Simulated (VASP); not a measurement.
**Cs: relaxation of cell and atoms with LDA**

Crystal: Cs.

```
CELL_PARAMETERS angstrom
0.00000 3.63371 3.63371
3.63371 0.00000 3.63371
3.63371 3.63371 0.00000
ATOMIC_POSITIONS crystal
Cs 0.00000 0.00000 0.00000
```

This isn't the form of Cs at room conditions, which is bcc.

| Property | Result |
| --- | --- |
| Program | VASP 6.6.1 |
| Task | relaxation of cell and atoms |
| Functional | LDA |
| Potentials or basis | VASP PAW LDA potentials, release 64 (Cs_sv) |
| Cutoff | 500 eV |
| k mesh | 10 × 10 × 10 |
| Occupations | fermi-dirac, width 0.1 eV |
| Spin | no spin polarisation |
| Dipole correction | no |
| Further INCAR settings | ALGO = Normal; EDIFF = 1e-07; IBRION = 2; EDIFFG = -0.005; NSW = 60; ISIF = 3 |

```yaml
Pressure_after_relaxing: 0.0 GPa
Band_gap_on_the_k_mesh: zero (an odd number of electrons rules out a gap without spin polarisation)
```

Final structure:
```yaml
crystal:
  lattice:
    - [0.00000, 3.63371, 3.63371]
    - [3.63371, 0.00000, 3.63371]
    - [3.63371, 3.63371, 0.00000]
  atoms:
    - { symbol: Cs, position: [0.00000, 0.00000, 0.00000] }
```

Levels at points of the mesh, in eV from the Fermi level:
```
           k point  band 1  band 2  band 3  band 4  band 5  band 6  band 7  band 8
(0.00, 0.00, 0.00)  -23.71  -10.41  -10.41  -10.41   -1.86    2.50    2.50    2.50
(0.50, 0.00, 0.00)  -23.70  -10.67  -10.44  -10.44   -0.12    1.05    2.34    2.34
(0.50, 0.50, 0.00)  -23.69  -10.65  -10.50  -10.50    0.14    0.91    1.82    4.60
```

Run time: 30 s on 1 thread of Intel(R) Xeon(R) Processor (Emerald Rapids), with other jobs on the host, peak memory 0.2 GiB.

Caveat: spin-orbit coupling is left out, which moves the levels of the heavy elements.
